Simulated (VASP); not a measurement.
Set up this calculation in VASP 6.6.1, as the native input.

```
Task                   : single point
Functional             : PBE
Potentials or basis    : VASP PAW PBE potentials, release 64 (F, Pb_d)
Cutoff                 : 520 eV
k mesh                 : 9 × 9 × 1
Occupations            : gaussian, width 0.05 eV
Spin                   : no spin polarisation
Dipole correction      : yes
Further INCAR settings : ALGO = Normal; EDIFF = 1e-07; NBANDS = 52
```

The structure of PbF2 lies in POSCAR:

```
PbF2
1.0
    4.2427419478      0.0000000000      0.0000000000
   -2.1213709739      3.6743223085      0.0000000000
    0.0000000000      0.0000000000     23.6604607353
F Pb
6 3
Direct
    0.0000000000      0.0000000000      0.3255334829
    0.3333333333      0.6666666667      0.3934808429
    0.6666666667      0.3333333333      0.4611860948
    0.0000000000      0.0000000000      0.5388139135
    0.3333333333      0.6666666667      0.6065191559
    0.6666666667      0.3333333333      0.6744665014
    0.6666666667      0.3333333333      0.3553283577
    0.3333333333      0.6666666667      0.5000000083
    0.0000000000      0.0000000000      0.6446716427
```

The input as run:

INCAR

```
SYSTEM = PbF2
  PREC = Accurate
  ENCUT = 520
  EDIFF = 1E-7
  ISMEAR = 0
  SIGMA = 0.05
  LREAL = .FALSE.
  LASPH = .TRUE.
  NELM = 80
  ALGO = Normal
  ISIF = 2
  LWAVE = .FALSE.
  LCHARG = .FALSE.
  LDIPOL = .TRUE.
  IDIPOL = 3
  DIPOL = 0.5 0.5 0.500
  GGA = PE
  NBANDS = 52
```

KPOINTS

```
Automatic mesh
0
G
  9 9 1
  0 0 0
```

Potentials or basis: VASP PAW PBE potentials, release 64 (F, Pb_d).

Launch:

```console
$ cat potpaw_PBE.64/F/POTCAR potpaw_PBE.64/Pb_d/POTCAR > POTCAR
$ mpirun -np 1 vasp_std > vasp.out
```

It gave:

- Largest force: 0.023 eV/Å
- Band gap on the k mesh: 4.25 eV (least direct gap 4.34 eV)

Caveat: spin-orbit coupling is left out, which moves the levels of the heavy elements.

Run time: 4.4 min on 1 thread of Intel(R) Xeon(R) 6975P-C (Granite Rapids), on a shared host, peak memory 0.52 GiB.
